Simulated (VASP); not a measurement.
# CsB7 (Fm-3m) in VASP: single point with PBE

Aim: the single point of CsB7 with PBE.

All numbers are computed with VASP 6.6.1; they aren't measurements. Logs are shortened: lines on timing, memory, paths and dates and some standing lists are left out, and cuts for length are marked.

## (1) The cell of the first run

It takes space group Fm-3m (No. 225, cubic). The conventional cell has a = 7.411 Å, b = 7.411 Å, c = 7.411 Å, α = 90.00°, β = 90.00°, γ = 90.00°. Within 3.5 Å of Cs (site symmetry m-3m) lie 12 B at 2.62 Å. B (site symmetry m-3m) has 12 B at 2.62 Å within 3.5 Å. Within 3.5 Å of B (site symmetry mmm) lie 2 Cs at 2.62 Å and 10 B at 2.62 Å.

The cell was generated, and may not be a known phase.

## (2) Single point, PBE

The input, INCAR:

```
PREC = Accurate
ENCUT = 500
EDIFF = 1E-6
ISMEAR = 0
SIGMA = 0.1
LREAL = F
LASPH = T
NELM = 120
ALGO = Normal
ISIF = 2
LWAVE = F
LCHARG = F
GGA = PE
NBANDS = 25
GGA_COMPAT = F
```

The input, KPOINTS:

```
regular mesh
0
Gamma
  4 4 4
```

The input, POSCAR:

```
CsB7
1.0
    0.0000000000      3.7053784200      3.7053784200
    3.7053784200      0.0000000000      3.7053784200
    3.7053784200      3.7053784200      0.0000000000
Cs B
1 7
Direct
    0.5000000000      0.5000000000      0.5000000000
    0.0000000000      0.0000000000      0.0000000000
    0.0000000000      0.5000000000      0.0000000000
    0.5000000000      0.0000000000      0.0000000000
    0.0000000000      0.5000000000      0.5000000000
    0.5000000000      0.0000000000      0.5000000000
    0.0000000000      0.0000000000      0.5000000000
    0.5000000000      0.5000000000      0.0000000000
```

Potentials or basis: VASP PAW PBE potentials, release 64 (Cs_sv, B).

Started as:

```console
$ cat potpaw_PBE.64/Cs_sv/POTCAR potpaw_PBE.64/B/POTCAR > POTCAR
$ mpirun -np 1 vasp_std > vasp.out
```

OUTCAR:

```text
PREC = Accurate
   ENCUT = 500
   EDIFF = 1E-6
   ISMEAR = 0
   LREAL = F
   LASPH = T
   NELM = 120
   ISIF = 2
   GGA = PE

 ion  position               nearest neighbor table
   1  0.500  0.500  0.500-   5 2.62   6 2.62   8 2.62   3 2.62   4 2.62   8 2.62   4 2.62   6 2.62
                             7 2.62   3 2.62   5 2.62   7 2.62
   2  0.000  0.000  0.000-
   3  0.000  0.500  0.000-   1 2.62   1 2.62
   4  0.500  0.000  0.000-   1 2.62   1 2.62
   5  0.000  0.500  0.500-   1 2.62   1 2.62
   6  0.500  0.000  0.500-   1 2.62   1 2.62
   7  0.000  0.000  0.500-   1 2.62   1 2.62
   8  0.500  0.500  0.000-   1 2.62   1 2.62

  LATTYP: Found a face centered cubic cell.
 ALAT       =     7.4107568400

  Lattice vectors:

 A1 = (   0.0000000000,   3.7053784200,   3.7053784200)
 A2 = (   3.7053784200,   0.0000000000,   3.7053784200)
 A3 = (   3.7053784200,   3.7053784200,   0.0000000000)

Analysis of symmetry for initial positions (statically):
=====================================================================
 Subroutine PRICEL returns:
 Original cell was already a primitive cell.

 Routine SETGRP: Setting up the symmetry group for a
 face centered cubic supercell.

 Subroutine GETGRP returns: Found 48 space group operations
 (whereof 48 operations were pure point group operations)
 out of a pool of 48 trial point group operations.

The static configuration has the point symmetry O_h .

Analysis of symmetry for dynamics (positions and initial velocities):
=====================================================================
 Subroutine PRICEL returns:
 Original cell was already a primitive cell.

 Routine SETGRP: Setting up the symmetry group for a
 face centered cubic supercell.

 Subroutine GETGRP returns: Found 48 space group operations
 (whereof 48 operations were pure point group operations)
 out of a pool of 48 trial point group operations.

The dynamic configuration has the point symmetry O_h .

 Subroutine INISYM returns: Found 48 space group operations
 (whereof 48 operations are pure point group operations),
 and found     1 'primitive' translations

----------------------------------------------------------------------------------------

                                     Primitive cell

  volume of cell :     101.7484

  direct lattice vectors                    reciprocal lattice vectors
     0.000000000  3.705378420  3.705378420    -0.134938984  0.134938984  0.134938984
     3.705378420  0.000000000  3.705378420     0.134938984 -0.134938984  0.134938984
     3.705378420  3.705378420  0.000000000     0.134938984  0.134938984 -0.134938984

  length of vectors
     5.240196415  5.240196415  5.240196415     0.233721177  0.233721177  0.233721177

  position of ions in fractional coordinates (direct lattice)
     0.500000000  0.500000000  0.500000000
     0.000000000  0.000000000  0.000000000
     0.000000000  0.500000000  0.000000000
     0.500000000  0.000000000  0.000000000
     0.000000000  0.500000000  0.500000000
     0.500000000  0.000000000  0.500000000
     0.000000000  0.000000000  0.500000000
     0.500000000  0.500000000  0.000000000

  ion indices of the primitive-cell ions
   primitive index   ion index
                 1           1
                 2           2
                 3           3
                 4           4
                 5           5
                 6           6
                 7           7
                 8           8

----------------------------------------------------------------------------------------

 KPOINTS: regular mesh

Automatic generation of k-mesh.
 Grid dimensions read from file:
 generate k-points for:    4    4    4

 Generating k-lattice:

  Cartesian coordinates                     Fractional coordinates (reciprocal lattice)
    -0.033734746  0.033734746  0.033734746     0.250000000  0.000000000  0.000000000
     0.033734746 -0.033734746  0.033734746     0.000000000  0.250000000  0.000000000
     0.033734746  0.033734746 -0.033734746     0.000000000  0.000000000  0.250000000

  Length of vectors
     0.058430294  0.058430294  0.058430294

  Shift w.r.t. Gamma in fractional coordinates (k-lattice)
     0.000000000  0.000000000  0.000000000

 Subroutine IBZKPT returns following result:
 ===========================================

 Found      8 irreducible k-points:

 Following reciprocal coordinates:
            Coordinates               Weight
  0.000000  0.000000  0.000000      1.000000
  0.250000  0.000000  0.000000      8.000000
  0.500000  0.000000  0.000000      4.000000
  0.250000  0.250000  0.000000      6.000000
  0.500000  0.250000  0.000000     24.000000
 -0.250000  0.250000  0.000000     12.000000
  0.500000  0.500000  0.000000      3.000000
 -0.250000  0.500000  0.250000      6.000000
   k-points           NKPTS =      8   k-points in BZ     NKDIM =      8   number of bands    NBANDS=     25
   number of dos      NEDOS =    301   number of ions     NIONS =      8
   total plane-waves  NPLWV =  64000
   dimension x,y,z NGX =    40 NGY =   40 NGZ =   40
   dimension x,y,z NGXF=    80 NGYF=   80 NGZF=   80
   ions per type =               1   7
   NGX,Y,Z   is equivalent  to a cutoff of  12.69, 12.69, 12.69 a.u.
   NGXF,Y,Z  is equivalent  to a cutoff of  25.38, 25.38, 25.38 a.u.
 SYSTEM =  unknown system
   PREC   = accura    normal or accurate (medium, high low for compatibility)
   ISTART =      0    job   : 0-new  1-cont  2-samecut
   ICHARG =      2    charge: 1-file 2-atom 10-const
   ISPIN  =      1    spin polarized calculation?
   LNONCOLLINEAR =      F non collinear calculations
   LSORBIT =      F    spin-orbit coupling
   LASPH  =      T    aspherical Exc in radial PAW
   ENCUT  =  500.0 eV  36.75 Ry    6.06 a.u.   9.55  9.55  9.55*2*pi/ulx,y,z
   NELM   =    120;   NELMIN=  2; NELMDL= -5     # of ELM steps
   EDIFF  = 0.1E-05   stopping-criterion for ELM
   LREAL  =      F    real-space projection
   EDIFFG = 0.1E-04   stopping-criterion for IOM
   NSW    =      0    number of steps for IOM
   IBRION =     -1    ionic relax: 0-MD 1-quasi-New 2-CG
   NFREE  =      0    steps in history (QN), initial steepest desc. (CG)
   ISIF   =      2    stress and relaxation
   ISYM   =      2    0-nonsym 1-usesym 2-fastsym
   POTIM  = 0.5000    time-step for ionic-motion
   TEBEG  =    0.0;   TEEND  =   0.0 temperature during run
   PSTRESS=    0.0 pullay stress
   NELECT =      30.0000    total number of electrons
   NUPDOWN=      -1.0000    fix difference up-down
   EMIN   =  10.00;   EMAX   =-10.00  energy-range for DOS
   EFERMI =   0.00;   METHOD = LEGACY
   ISMEAR =     0;   SIGMA  =   0.10  broadening in eV -4-tet -1-fermi 0-gaus
   EFERMI_NEDOS =   21; number of points for ismear=-14 and -15
   IALGO  =     38    algorithm
   IMIX   =      4    mixing-type and parameters
     AMIX     =   0.40;   BMIX     =  1.00
     AMIX_MAG =   1.60;   BMIX_MAG =  1.00
  volume/ion in A,a.u.               =      12.72        85.83
  Fermi-wavevector in a.u.,A,eV,Ry     =   1.089614  2.059072 16.153635  1.187259
  Thomas-Fermi vector in A             =   2.225821
   LORBIT       =      0    0 simple, 1 ext, 2 COOP (PROOUT), +10 PAW based schemes
   GGA     = PE    functional components
   LHFCALC =     F    Hartree Fock is set to
   AEXX    =    0.0000 exact exchange contribution
   IVDW    =     0    specifies the selected vdW correction
   LEPSILON=     F    determine dielectric tensor
   LRPA    =     F    only Hartree local field effects (RPA)
 non-spin polarized calculation
 Gauss-broadening in eV      SIGMA  =   0.10
  energy-cutoff  :      500.00
  volume of cell :      101.75
 maximum number of plane-waves:      2637
 NGX is ok and might be reduce to    40
   NGX = 19   NGY = 19   NGZ = 19

 number of electron      29.9999996 magnetization

 Free energy of the ion-electron system (eV)
  ---------------------------------------------------
  ext. energy  EPLUGINS =         0.00000000
  ---------------------------------------------------
  free energy    TOTEN  =       -21.93212930 eV

  energy without entropy =      -21.91636298  energy(sigma->0) =      -21.92424614

 E-fermi :   4.3086     XC(G=0): -10.7266

 val. band max:        4.1797048600   @ k =  -0.2500   0.5000   0.2500
 cond. band min:       4.3811590730   @ k =   0.5000   0.0000   0.0000
 fundamental gap:      0.2014542130
 Fermi energy:         4.3085664769

 k-point     1 :       0.0000    0.0000    0.0000
  band No.  band energies     occupation
      1     -17.7242      2.00000
      2      -6.0039      2.00000
      3      -5.9194      2.00000
      4      -5.9194      2.00000
      5      -5.9194      2.00000
      6      -1.3602      2.00000
[... 17 lines left out ...]
     24       9.6864      0.00000
     25      10.4374      0.00000

 k-point     2 :       0.2500    0.0000    0.0000
  band No.  band energies     occupation
      1     -17.7030      2.00000
      2      -7.1414      2.00000
      3      -5.9943      2.00000
      4      -5.9943      2.00000
      5      -4.6268      2.00000
      6      -2.2400      2.00000
[... 17 lines left out ...]
     24       8.9707      0.00000
     25       9.6127      0.00000

 k-point     3 :       0.5000    0.0000    0.0000
  band No.  band energies     occupation
      1     -17.6816      2.00000
      2      -7.5794      2.00000
      3      -6.0616      2.00000
      4      -6.0616      2.00000
      5      -4.3328      2.00000
      6      -2.2246      2.00000
[... 17 lines left out ...]
     24       7.0779      0.00000
     25       7.8930      0.00000

 k-point     4 :       0.2500    0.2500    0.0000
  band No.  band energies     occupation
      1     -17.6962      2.00000
      2      -7.1219      2.00000
      3      -6.1889      2.00000
      4      -6.1889      2.00000
      5      -4.2207      2.00000
      6      -2.6585      2.00000
[... 17 lines left out ...]
     24       8.4227      0.00000
     25       9.1518      0.00000

 k-point     5 :       0.5000    0.2500    0.0000
  band No.  band energies     occupation
      1     -17.6749      2.00000
      2      -7.3372      2.00000
      3      -6.6272      2.00000
      4      -6.2551      2.00000
      5      -3.7143      2.00000
      6      -2.6765      2.00000
[... 17 lines left out ...]
     24       7.4503      0.00000
     25       8.1000      0.00000

 k-point     6 :      -0.2500    0.2500    0.0000
  band No.  band energies     occupation
      1     -17.6819      2.00000
      2      -7.2949      2.00000
      3      -6.6503      2.00000
      4      -6.0729      2.00000
      5      -3.5196      2.00000
      6      -2.7655      2.00000
[... 17 lines left out ...]
     24       7.9802      0.00000
     25       8.2565      0.00000

 k-point     7 :       0.5000    0.5000    0.0000
  band No.  band energies     occupation
      1     -17.6682      2.00000
      2      -7.3891      2.00000
      3      -6.4207      2.00000
      4      -6.4207      2.00000
      5      -4.3280      2.00000
      6      -3.2223      2.00000
[... 17 lines left out ...]
     24       7.5188      0.00000
     25       8.9225      0.00000

 k-point     8 :      -0.2500    0.5000    0.2500
  band No.  band energies     occupation
      1     -17.6680      2.00000
      2      -6.9944      2.00000
      3      -6.9944      2.00000
      4      -6.6019      2.00000
      5      -3.2826      2.00000
      6      -2.1833      2.00000
[... 17 lines left out ...]
     24       7.3752      0.00000
     25       7.8015      0.00000

------------------------ aborting loop because EDIFF is reached ----------------------------------------

  FORCE on cell =-STRESS in cart. coord.  units (eV):
  Direction    XX          YY          ZZ          XY          YZ          ZX
  --------------------------------------------------------------------------------------
  -------------------------------------------------------------------------------------
  Total       -2.3638421     -2.3638421     -2.3638421      0.0000000     -0.0000000     -0.0000000
  in kB      -37.2221414    -37.2221414    -37.2221414      0.0000000     -0.0000000     -0.0000000
  external PRESSURE =     -37.2221414 kB  Pullay stress =       0.0000000 kB

 VOLUME and BASIS-vectors are now :
 -----------------------------------------------------------------------------
  energy-cutoff  :      500.00
  volume of cell :      101.75
      direct lattice vectors                 reciprocal lattice vectors
     0.000000000  3.705378420  3.705378420    -0.134938984  0.134938984  0.134938984
     3.705378420  0.000000000  3.705378420     0.134938984 -0.134938984  0.134938984
     3.705378420  3.705378420  0.000000000     0.134938984  0.134938984 -0.134938984

 POSITION                                       TOTAL-FORCE (eV/Angst)
 -----------------------------------------------------------------------------------
      3.70538      3.70538      3.70538         0.000000      0.000000     -0.000000
      0.00000      0.00000      0.00000        -0.000000     -0.000000      0.000000
      1.85269      0.00000      1.85269        -0.000000     -0.000000      0.000000
      0.00000      1.85269      1.85269        -0.000000      0.000000      0.000000
      3.70538      1.85269      1.85269        -0.000000      0.000000     -0.000000
      1.85269      3.70538      1.85269        -0.000000     -0.000000      0.000000
      1.85269      1.85269      0.00000         0.000000     -0.000000      0.000000
      1.85269      1.85269      3.70538         0.000000     -0.000000      0.000000
 -----------------------------------------------------------------------------------
    total drift:                                0.000000     -0.000000      0.000000

  FREE ENERGIE OF THE ION-ELECTRON SYSTEM (eV)
  ---------------------------------------------------
  free  energy   TOTEN  =       -21.9321293011 eV

  energy  without entropy=      -21.9163629834  energy(sigma->0) =      -21.92424614
```

It took 46 s on 1 thread of Intel Xeon (Emerald Rapids), shared host; peak memory 0.23 GiB.

Results:

- Free energy: -21.9321 eV
- Pressure: -3.7 GPa
- Band gap on the k mesh: zero (bands 15 and 16 overlap by 0.60 eV)

Caveat: the k points lie up to 0.37 Å⁻¹ apart, too coarse for converged energies and pressures of a metal; spin-orbit coupling is left out, which moves the levels of the heavy elements.

The gap in the log of VASP goes by the Fermi energy; the results here count the filled bands.